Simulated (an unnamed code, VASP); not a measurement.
**MgO in VASP and in the unnamed code**

The input POSCAR:

```
MgO
1.0
    3.1287387168      0.0000000000      0.0000000000
   -1.5643693584      2.8476796748      0.0000000000
    0.0000000000      0.0000000000      5.0343661375
Mg O
2 2
Direct
    0.3363361289      0.6726722578     -0.0068360071
    0.6636638711      0.3273277422      0.4931639929
    0.3376545738      0.6753091476      0.3818360071
    0.6623454262      0.3246908524      0.8818360071
```

File INCAR.step1:

```
PREC = Accurate ; ENCUT = 520
ISMEAR = 0 ; SIGMA = 0.01
LREAL = F ; LASPH = T
NELM = 60 ; NBANDS = 16
GGA = PE ; ALGO = Normal
EDIFF = 1E-4 ; LWAVE = T
LCHARG = F
```

File INCAR.step2:

```
PREC = Accurate ; ENCUT = 520
EDIFF = 1E-7 ; ISMEAR = 0
SIGMA = 0.01 ; LREAL = F
LASPH = T ; NELM = 60
ALGO = Normal ; ISIF = 2
LWAVE = F ; LCHARG = F
METAGGA = R2SCAN ; LMIXTAU = T
NBANDS = 16 ; ISTART = 1
```

Contents of KPOINTS:

```
Automatic mesh
0
Gamma
  12 12 6
```

Input for the unnamed code:

```yaml
crystal:
  lattice:
    - [3.1287387168, 0.0, 0.0]
    - [-1.5643693584, 2.8476796748, 0.0]
    - [0.0, 0.0, 5.0343661375]
  atoms:
    - { symbol: Mg, position: [0.3363361289, 0.6726722578, -0.0068360071] }
    - { symbol: Mg, position: [0.6636638711, 0.3273277422, 0.4931639929] }
    - { symbol: O, position: [0.3376545738, 0.6753091476, 0.3818360071] }
    - { symbol: O, position: [0.6623454262, 0.3246908524, 0.8818360071] }
kpoints:
  mp_grid: { grid: [12, 12, 6] }
  band_path:
    path:
      - [0.0, 0.0, 0.0]
      - [0.5, 0.0, 0.0]
      - [0.3333333333, 0.3333333333, 0.0]
      - [0.0, 0.0, 0.5]
      - [0.5, 0.0, 0.5]
      - [0.3333333333, 0.3333333333, 0.5]
    npoints: 1
hamiltonian:
  xc: r2scan
scf:
  occupations: { method: fixed }
  n_extra_bands: 5
output:
  forces: true
  stress: true
  eigenvalues: true
```

Change from the starting cell: uniaxial_x strain -4.8%.

Alike in both runs: task single point; functional r2SCAN; k mesh 12 × 12 × 6; no spin polarisation.

|  | VASP | unnamed code |
| --- | --- | --- |
| version | VASP 6.6.1 | unnamed code |
| potentials or method | VASP PAW PBE potentials, release 64 (Mg, O) | plane waves, PAW |
| plane-wave cutoff (eV) | 520 | 500 |
| occupations | gaussian, width 0.01 eV | fixed |
| valence electrons in the cell | 16 | 32 |

The unnamed code gave:

| Quantity | Value |
| --- | --- |
| gap on the k mesh at the Fermi level (eV) | 4.60 |
| pressure (GPa) | 7.3 |
| traceless stress, the component that is largest in VASP (GPa) | 3.67 |

Question: Estimate VASP's values.

Answer: gap on the k mesh at the Fermi level (eV): 4.59; pressure (GPa): 6.8; traceless stress, the component that is largest in VASP (GPa): 3.71.

VASP's potentials were made for PBE, not for r2SCAN. VASP's potentials hold 16 valence electrons a cell and the unnamed code's 32, so a difference there can come from the potentials and not from the codes.

Time and hardware:

- unnamed code: 7.7 s of wall time on 4 threads (processor not recorded), started by `dft run input.yaml --threads 4 --pin off --max-ram 3686MiB --backend cpu --events-out ev --progress --plain --runs-dir out`.

Each run was timed once on a shared host, so it is rough. A time includes anything else that the run computed. The unnamed code was a development build.
